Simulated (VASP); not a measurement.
# InSe2 (P1) in VASP: a series of runs

InSe2 is run at these levels: PBEsol; tasks: single point.

Everything below comes from runs of VASP 6.6.1. Logs are shortened: lines on timing, memory, paths and dates and some standing lists are left out, and cuts for length are marked.

## (1) The cell of the first run

The typed cell holds 6 atoms: a = 3.928 Å, b = 3.861 Å, c = 9.694 Å, α = 89.60°, β = 88.79°, γ = 91.52°.

## (2) Single point, PBEsol

INCAR reads:

```
ALGO = Normal ; EDIFF = 1E-7
ENCUT = 520 ; GGA = PS
ISIF = 2 ; ISMEAR = 0
LASPH = T ; LCHARG = F
LREAL = F ; LWAVE = F
NBANDS = 34 ; NELM = 100
PREC = Accurate ; SIGMA = 0.1
```

KPOINTS reads:

```
k-points
0
Gamma
  4 4 1
```

POSCAR reads:

```
InSe2
1.0
    3.9270757533     -0.0518420432      0.0414956638
   -0.0518420432      3.8601552368      0.0138576913
    0.1025565645      0.0342492945      9.6935395270
In Se
2 4
Direct
    0.0207369997      0.5039957392      0.7064070105
    0.5041949102      0.0298992359      0.2829245330
   -0.0061395236      0.5209272203      0.3768776956
    0.4822992083      0.0548078754      0.6293459235
   -0.0215138425     -0.0364804405      0.0043115832
    0.4989402611      0.4646776662     -0.0147760375
```

Potentials or basis: VASP PAW PBE potentials, release 64 (In_d, Se).

Run with:

```bash
> cat potpaw_PBE.64/In_d/POTCAR potpaw_PBE.64/Se/POTCAR > POTCAR
> mpirun -np 1 vasp_std > vasp.out
```

OUTCAR:

```text
EDIFF = 1E-7
   ENCUT = 520
   GGA = PS
   ISIF = 2
   ISMEAR = 0
   LASPH = T
   LREAL = F
   NELM = 100
   PREC = Accurate

 ion  position               nearest neighbor table
   1  0.021  0.504  0.706-   4 2.64   4 2.82   4 2.84   4 3.14   3 3.20   6 3.33   6 3.36   5 3.40

   2  0.504  0.030  0.283-   3 2.83   3 2.90   3 2.93   3 2.94   5 3.26   6 3.33   4 3.36
   3  0.994  0.521  0.377-   2 2.83   2 2.90   2 2.93   2 2.94   1 3.20
   4  0.482  0.055  0.629-   1 2.64   1 2.82   1 2.84   1 3.14   2 3.36
   5  0.978  0.964  0.004-   6 2.67   6 2.74   6 2.78   2 3.26   1 3.40
   6  0.499  0.465  0.985-   5 2.67   5 2.74   5 2.78   1 3.33   2 3.33   1 3.36

  LATTYP: Found a triclinic cell.
 ALAT       =     3.8605282132
 B/A-ratio  =     3.2211323283
 C/A-ratio  =     1.0173833521
 COS(alpha) =     0.0000624505
 COS(beta)  =     0.0265869203
 COS(gamma) =     0.6263410111

  Lattice vectors:

 A1 = (   0.0518420432,  -3.8601552368,  -0.0138576913)
 A2 = (   0.0011275219,  -7.7545597681,  -9.7212549096)
 A3 = (   3.9270757533,  -0.0518420432,   0.0414956638)

Analysis of symmetry for initial positions (statically):
=====================================================================
 Subroutine PRICEL returns:
 Original cell was already a primitive cell.

 Routine SETGRP: Setting up the symmetry group for a
 triclinic supercell.

 Subroutine GETGRP returns: Found  1 space group operations
 (whereof  1 operations were pure point group operations)
 out of a pool of  2 trial point group operations.

The static configuration has the point symmetry C_1 .

Analysis of symmetry for dynamics (positions and initial velocities):
=====================================================================
 Subroutine PRICEL returns:
 Original cell was already a primitive cell.

 Routine SETGRP: Setting up the symmetry group for a
 triclinic supercell.

 Subroutine GETGRP returns: Found  1 space group operations
 (whereof  1 operations were pure point group operations)
 out of a pool of  2 trial point group operations.

The dynamic configuration has the point symmetry C_1 .

 Subroutine INISYM returns: Found  1 space group operations
 (whereof  1 operations are pure point group operations),
 and found     1 'primitive' translations

----------------------------------------------------------------------------------------

                                     Primitive cell

  volume of cell :     146.9011

  direct lattice vectors                    reciprocal lattice vectors
     3.927075753 -0.051842043  0.041495664     0.254716292  0.003430568 -0.002706991
    -0.051842043  3.860155237  0.013857691     0.003430568  0.259106429 -0.000951772
     0.102556565  0.034249294  9.693539527    -0.001095282 -0.000385099  0.103174441

  length of vectors
     3.927637134  3.860528213  9.694142532     0.254753776  0.259130886  0.103180973

  position of ions in fractional coordinates (direct lattice)
     0.020737000  0.503995739  0.706407011
     0.504194910  0.029899236  0.282924533
     0.993860476  0.520927220  0.376877696
     0.482299208  0.054807875  0.629345923
     0.978486158  0.963519560  0.004311583
     0.498940261  0.464677666  0.985223963

  ion indices of the primitive-cell ions
   primitive index   ion index
                 1           1
                 2           2
                 3           3
                 4           4
                 5           5
                 6           6

----------------------------------------------------------------------------------------

 KPOINTS: k-points

Automatic generation of k-mesh.
 Grid dimensions read from file:
 generate k-points for:    4    4    1

 Generating k-lattice:

  Cartesian coordinates                     Fractional coordinates (reciprocal lattice)
     0.063679073  0.000857642 -0.000676748     0.250000000  0.000000000  0.000000000
     0.000857642  0.064776607 -0.000237943    -0.000000000  0.250000000 -0.000000000
    -0.001095282 -0.000385099  0.103174441     0.000000000 -0.000000000  1.000000000

  Length of vectors
     0.063688444  0.064782721  0.103180973

  Shift w.r.t. Gamma in fractional coordinates (k-lattice)
     0.000000000  0.000000000  0.000000000

 Subroutine IBZKPT returns following result:
 ===========================================

 Found     10 irreducible k-points:

 Following reciprocal coordinates:
            Coordinates               Weight
  0.000000  0.000000  0.000000      1.000000
  0.250000 -0.000000  0.000000      2.000000
  0.500000 -0.000000  0.000000      1.000000
 -0.000000  0.250000  0.000000      2.000000
  0.250000  0.250000  0.000000      2.000000
  0.500000  0.250000  0.000000      2.000000
 -0.250000  0.250000  0.000000      2.000000
 -0.000000  0.500000  0.000000      1.000000
  0.250000  0.500000  0.000000      2.000000
  0.500000  0.500000  0.000000      1.000000
   k-points           NKPTS =     10   k-points in BZ     NKDIM =     10   number of bands    NBANDS=     34
   number of dos      NEDOS =    301   number of ions     NIONS =      6
   total plane-waves  NPLWV =  64800
   dimension x,y,z NGX =    30 NGY =   30 NGZ =   72
   dimension x,y,z NGXF=    60 NGYF=   60 NGZF=  144
   ions per type =               2   4
   NGX,Y,Z   is equivalent  to a cutoff of  12.70, 12.92, 12.35 a.u.
   NGXF,Y,Z  is equivalent  to a cutoff of  25.40, 25.84, 24.69 a.u.
 SYSTEM =  unknown system
   PREC   = accura    normal or accurate (medium, high low for compatibility)
   ISTART =      0    job   : 0-new  1-cont  2-samecut
   ICHARG =      2    charge: 1-file 2-atom 10-const
   ISPIN  =      1    spin polarized calculation?
   LNONCOLLINEAR =      F non collinear calculations
   LSORBIT =      F    spin-orbit coupling
   LASPH  =      T    aspherical Exc in radial PAW
   ENCUT  =  520.0 eV  38.22 Ry    6.18 a.u.   7.30  7.18 18.02*2*pi/ulx,y,z
   NELM   =    100;   NELMIN=  2; NELMDL= -5     # of ELM steps
   EDIFF  = 0.1E-06   stopping-criterion for ELM
   LREAL  =      F    real-space projection
   EDIFFG = 0.1E-05   stopping-criterion for IOM
   NSW    =      0    number of steps for IOM
   IBRION =     -1    ionic relax: 0-MD 1-quasi-New 2-CG
   NFREE  =      0    steps in history (QN), initial steepest desc. (CG)
   ISIF   =      2    stress and relaxation
   ISYM   =      2    0-nonsym 1-usesym 2-fastsym
   POTIM  = 0.5000    time-step for ionic-motion
   TEBEG  =    0.0;   TEEND  =   0.0 temperature during run
   PSTRESS=    0.0 pullay stress
   NELECT =      50.0000    total number of electrons
   NUPDOWN=      -1.0000    fix difference up-down
   EMIN   =  10.00;   EMAX   =-10.00  energy-range for DOS
   EFERMI =   0.00;   METHOD = LEGACY
   ISMEAR =     0;   SIGMA  =   0.10  broadening in eV -4-tet -1-fermi 0-gaus
   EFERMI_NEDOS =   21; number of points for ismear=-14 and -15
   IALGO  =     38    algorithm
   IMIX   =      4    mixing-type and parameters
     AMIX     =   0.40;   BMIX     =  1.00
     AMIX_MAG =   1.60;   BMIX_MAG =  1.00
  volume/ion in A,a.u.               =      24.48       165.22
  Fermi-wavevector in a.u.,A,eV,Ry     =   1.143027  2.160008 17.776160  1.306511
  Thomas-Fermi vector in A             =   2.279723
   LORBIT       =      0    0 simple, 1 ext, 2 COOP (PROOUT), +10 PAW based schemes
   GGA     = PS    functional components
   LHFCALC =     F    Hartree Fock is set to
   AEXX    =    0.0000 exact exchange contribution
   IVDW    =     0    specifies the selected vdW correction
   LEPSILON=     F    determine dielectric tensor
   LRPA    =     F    only Hartree local field effects (RPA)
 non-spin polarized calculation
 Gauss-broadening in eV      SIGMA  =   0.10
  energy-cutoff  :      520.00
  volume of cell :      146.90
 maximum number of plane-waves:      3963
 NGX is ok and might be reduce to    30
   NGX = 15   NGY = 15   NGZ = 37

 number of electron      49.9999996 magnetization

 Free energy of the ion-electron system (eV)
  ---------------------------------------------------
  ext. energy  EPLUGINS =         0.00000000
  ---------------------------------------------------
  free energy    TOTEN  =       -22.65532227 eV

  energy without entropy =      -22.63459221  energy(sigma->0) =      -22.64495724

 E-fermi :   4.4388     XC(G=0): -10.0169

 val. band max:        4.4308671905   @ k =   0.2500   0.5000   0.0000
 cond. band min:       4.8920834055   @ k =   0.0000   0.0000   0.0000
 fundamental gap:      0.4612162150
 Fermi energy:         4.4387739936

 k-point     1 :       0.0000    0.0000    0.0000
  band No.  band energies     occupation
      1     -10.4364      2.00000
      2      -9.6860      2.00000
      3      -9.5039      2.00000
      4      -9.4702      2.00000
      5      -9.4489      2.00000
      6      -9.4367      2.00000
[... 26 lines left out ...]
     33      10.7775      0.00000
     34      10.8623      0.00000

 k-point     2 :       0.2500   -0.0000    0.0000
  band No.  band energies     occupation
      1      -9.9784      2.00000
      2      -9.6379      2.00000
      3      -9.5060      2.00000
      4      -9.4662      2.00000
      5      -9.4576      2.00000
      6      -9.4421      2.00000
[... 26 lines left out ...]
     33      10.5297      0.00000
     34      10.6118      0.00000

 k-point     3 :       0.5000   -0.0000    0.0000
  band No.  band energies     occupation
      1      -9.6335      2.00000
      2      -9.5302      2.00000
      3      -9.4948      2.00000
      4      -9.4475      2.00000
      5      -9.4215      2.00000
      6      -9.4181      2.00000
[... 26 lines left out ...]
     33      10.1396      0.00000
     34      10.3138      0.00000
[... 186 lines left out ...]
 k-point     9 :       0.2500    0.5000    0.0000
  band No.  band energies     occupation
      1      -9.7572      2.00000
      2      -9.5209      2.00000
      3      -9.5045      2.00000
      4      -9.4794      2.00000
      5      -9.4543      2.00000
      6      -9.3909      2.00000
[... 26 lines left out ...]
     33      10.3832      0.00000
     34      10.5985      0.00000

 k-point    10 :       0.5000    0.5000    0.0000
  band No.  band energies     occupation
      1      -9.8723      2.00000
      2      -9.5937      2.00000
      3      -9.5057      2.00000
      4      -9.4956      2.00000
      5      -9.4560      2.00000
      6      -9.3537      2.00000
[... 26 lines left out ...]
     33      11.3999      0.00000
     34      11.5492      0.00000

------------------------ aborting loop because EDIFF is reached ----------------------------------------

  FORCE on cell =-STRESS in cart. coord.  units (eV):
  Direction    XX          YY          ZZ          XY          YZ          ZX
  --------------------------------------------------------------------------------------
  -------------------------------------------------------------------------------------
  Total       -3.7147799     -2.1648243     -2.9865470      0.7376691      0.4970662     -0.2959599
  in kB      -40.5152713    -23.6106704    -32.5727939      8.0453927      5.4212558     -3.2278881
  external PRESSURE =     -32.2329119 kB  Pullay stress =       0.0000000 kB

 VOLUME and BASIS-vectors are now :
 -----------------------------------------------------------------------------
  energy-cutoff  :      520.00
  volume of cell :      146.90
      direct lattice vectors                 reciprocal lattice vectors
     3.927075753 -0.051842043  0.041495664     0.254716292  0.003430568 -0.002706991
    -0.051842043  3.860155237  0.013857691     0.003430568  0.259106429 -0.000951772
     0.102556565  0.034249294  9.693539527    -0.001095282 -0.000385099  0.103174441

 POSITION                                       TOTAL-FORCE (eV/Angst)
 -----------------------------------------------------------------------------------
      0.12775      1.96862      6.85543        -0.325797      0.423693     -0.217088
      2.00748      0.09897      2.76388        -0.031049      0.081189      0.460327
      3.91461      1.97224      3.70174         0.036770      0.113334     -0.416157
      1.95573      0.20812      6.12136         0.408274     -0.486400      0.009669
      3.79308      3.66876      0.09575         0.292235      0.016301     -0.167103
      2.03633      1.80161      9.57745        -0.380434     -0.148117      0.330352
 -----------------------------------------------------------------------------------
    total drift:                               -0.000660      0.000159     -0.000478

  FREE ENERGIE OF THE ION-ELECTRON SYSTEM (eV)
  ---------------------------------------------------
  free  energy   TOTEN  =       -22.6553222735 eV

  energy  without entropy=      -22.6345922061  energy(sigma->0) =      -22.64495724
```

Wall time 57 s (1 thread of Intel Xeon 8481C, shared host); peak memory 0.25 GiB.

What came out:

```
Free energy            : -22.6553 eV
Pressure               : -3.2 GPa
Largest force          : 0.635 eV/Å
Band gap on the k mesh : zero (bands 25 and 26 overlap by 1.28 eV)
```

Forces on the atoms (eV/Å):
```
In  -0.326  0.424 -0.217
In  -0.031  0.081  0.460
Se   0.037  0.113 -0.416
Se   0.408 -0.486  0.010
Se   0.292  0.016 -0.167
Se  -0.380 -0.148  0.330
```

Stress tensor (GPa, compression positive):
```
-4.05  0.80 -0.32
 0.80 -2.36  0.54
-0.32  0.54 -3.26
```

Levels at points of the mesh, in eV from the Fermi level:
```
           k point  band 22  band 23  band 24  band 25  band 26  band 27  band 28  band 29
(0.00, 0.00, 0.00)    -1.39    -1.08    -0.80     0.45     1.36     2.59     3.29     3.74
(0.50, 0.00, 0.00)    -1.19    -0.81    -0.66    -0.47    -0.25     1.72     2.07     3.70
(0.00, 0.50, 0.00)    -1.63    -1.02    -0.91    -0.65    -0.35     1.96     2.13     3.46
(0.50, 0.50, 0.00)    -2.80    -1.26    -1.11    -0.66    -0.42     2.77     2.98     4.00
```

Caveat: the k points lie up to 0.65 Å⁻¹ apart, too coarse for converged energies and pressures of a metal; the PAW data sets were made with another functional, which shifts forces and pressure a little; spin-orbit coupling is left out, which moves the levels of the heavy elements.

## (3) Single point, PBEsol

INCAR reads:

```
SYSTEM = InSe2
ALGO = Normal
EDIFF = 1E-6
ENCUT = 520
GGA = PS
ISIF = 2
ISMEAR = 0
LASPH = .True.
LCHARG = .False.
LREAL = .False.
LWAVE = .False.
NBANDS = 34
NELM = 60
PREC = Accurate
SIGMA = 0.1
```

KPOINTS reads:

```
k-points
0
Gamma
  4 4 2
  0 0 0
```

POSCAR is that of step 2.

Potentials or basis: VASP PAW PBE potentials, release 64 (In_d, Se).

Run with:

```bash
> cat potpaw_PBE.64/In_d/POTCAR potpaw_PBE.64/Se/POTCAR > POTCAR
> mpirun -np 1 vasp_std > vasp.out
```

It took 88 s on 1 thread of Intel Xeon 8481C, shared host; peak memory 0.28 GiB.

The run converged. Its results:

```
Free energy            : -22.4308 eV
Pressure               : -2.7 GPa
Largest force          : 0.582 eV/Å
Band gap on the k mesh : zero (bands 25 and 26 overlap by 1.57 eV)
```

Forces in eV/Å, atoms in the order of the input:
```
In  -0.270  0.422 -0.175
In  -0.028  0.013  0.391
Se   0.098  0.103 -0.552
Se   0.289 -0.485  0.143
Se   0.274  0.014 -0.152
Se  -0.362 -0.068  0.345
```

Stress tensor (GPa, compression positive):
```
-3.75  0.83  0.09
 0.83 -2.01  0.21
 0.09  0.21 -2.39
```

Levels at points of the mesh, in eV from the Fermi level:
| k point | band 23 | band 24 | band 25 | band 26 | band 27 | band 28 |
| --- | --- | --- | --- | --- | --- | --- |
| (0.00, 0.00, 0.00) | -1.21 | -0.93 | 0.35 | 1.23 | 2.50 | 3.19 |
| (0.50, 0.00, 0.00) | -0.90 | -0.76 | -0.58 | -0.38 | 1.58 | 1.94 |
| (0.00, 0.50, 0.00) | -1.13 | -1.01 | -0.76 | -0.48 | 1.82 | 2.01 |
| (0.50, 0.50, 0.00) | -1.37 | -1.22 | -0.79 | -0.55 | 2.64 | 2.84 |
| (0.00, 0.00, 0.50) | -0.97 | -0.77 | 0.30 | 1.33 | 2.13 | 2.49 |
| (0.50, 0.00, 0.50) | -0.64 | -0.61 | -0.45 | -0.38 | 1.06 | 1.33 |
| (0.00, 0.50, 0.50) | -0.88 | -0.77 | -0.69 | -0.48 | 1.24 | 1.54 |
| (0.50, 0.50, 0.50) | -1.80 | -1.62 | -1.05 | -0.80 | 3.36 | 3.57 |

Caveat: the k points lie up to 0.41 Å⁻¹ apart, too coarse for converged energies and pressures of a metal; the PAW data sets were made with another functional, which shifts forces and pressure a little; spin-orbit coupling is left out, which moves the levels of the heavy elements.

## (4) Single point, PBEsol

INCAR reads:

```
SYSTEM = InSe2
  ALGO = Normal
  EDIFF = 1E-6
  ENCUT = 520
  GGA = PS
  ISIF = 2
  ISMEAR = 0
  LASPH = .TRUE.
  LCHARG = .TRUE.
  LELF = .TRUE.
  LREAL = .FALSE.
  LVHAR = .TRUE.
  LWAVE = .FALSE.
  NBANDS = 34
  NELM = 60
  PREC = Accurate
  SIGMA = 0.1
```

KPOINTS reads:

```
k-points
0
G
  6 6 2
  0 0 0
```

POSCAR is that of step 3.

Run with:

```bash
> cat potpaw_PBE.64/In_d/POTCAR potpaw_PBE.64/Se/POTCAR > POTCAR
> mpirun -np 1 vasp_std > vasp.out
```

Run time: 2.8 min. Hardware: 1 thread of Intel Xeon 8481C, shared host; peak memory 0.34 GiB.

It converged, with:

```
Free energy            : -22.4915 eV
Pressure               : -3.2 GPa
Largest force          : 0.636 eV/Å
Band gap on the k mesh : zero (bands 25 and 26 overlap by 1.57 eV)
```

Forces on the atoms (eV/Å):
```
In  -0.296  0.423  0.029
In  -0.017  0.001  0.180
Se   0.033  0.110 -0.567
Se   0.339 -0.520  0.140
Se   0.338 -0.060  0.003
Se  -0.396  0.047  0.215
```

Stress tensor (GPa, compression positive):
```
-4.41 -0.90 -0.29
-0.90 -2.62  0.26
-0.29  0.26 -2.60
```

Levels at points of the mesh, in eV from the Fermi level:
| k point | band 21 | band 22 | band 23 | band 24 | band 25 | band 26 | band 27 | band 28 | band 29 | band 30 |
| --- | --- | --- | --- | --- | --- | --- | --- | --- | --- | --- |
| (0.00, 0.00, 0.00) | -2.03 | -1.83 | -1.54 | -1.25 | 0.22 | 0.95 | 2.41 | 3.07 | 3.44 | 4.12 |
| (0.50, 0.00, 0.00) | -1.99 | -1.39 | -1.05 | -0.92 | -0.86 | -0.73 | 1.32 | 1.69 | 3.30 | 3.33 |
| (0.00, 0.50, 0.00) | -1.97 | -1.87 | -1.28 | -1.15 | -1.06 | -0.82 | 1.55 | 1.76 | 3.05 | 3.08 |
| (0.50, 0.50, 0.00) | -3.42 | -3.23 | -1.56 | -1.39 | -1.06 | -0.83 | 2.43 | 2.62 | 3.58 | 3.70 |
| (0.00, 0.00, 0.50) | -2.12 | -1.48 | -1.28 | -1.04 | 0.17 | 1.03 | 1.87 | 2.40 | 3.08 | 3.73 |
| (0.50, 0.00, 0.50) | -1.47 | -1.33 | -0.93 | -0.83 | -0.72 | -0.64 | 0.80 | 1.08 | 3.59 | 3.67 |
| (0.00, 0.50, 0.50) | -1.49 | -1.37 | -1.14 | -1.05 | -0.95 | -0.82 | 0.98 | 1.29 | 3.23 | 3.49 |
| (0.50, 0.50, 0.50) | -3.24 | -3.00 | -1.99 | -1.79 | -1.30 | -1.05 | 3.14 | 3.35 | 4.34 | 4.49 |

Caveat: the cell stands under tension; the PAW data sets were made with another functional, which shifts forces and pressure a little; spin-orbit coupling is left out, which moves the levels of the heavy elements.

## (5) Overview

```tsv
k mesh	gap on the mesh (eV)	pressure (GPa)	largest force (eV/Å)
4 × 4 × 1	none	-3.2	0.64
4 × 4 × 2	none	-2.7	0.58
6 × 6 × 2	none	-3.2	0.64
```

Alike in all rows: task single point; level PBEsol; potentials or basis VASP PAW PBE potentials, release 64 (In_d, Se); no spin polarisation; cell as given; cutoff (eV) 520; smearing gaussian 0.1 eV.

Caveats: some runs use coarse meshes; the PAW data sets were made with another functional, which shifts forces and pressure a little; spin-orbit coupling is left out, which moves the levels of the heavy elements; the cell stands under tension (at least some runs).

Total energies depend on the potentials used, so only differences within one code and one set of settings carry meaning.

The gap in the log of VASP goes by the Fermi energy; the results here count the filled bands.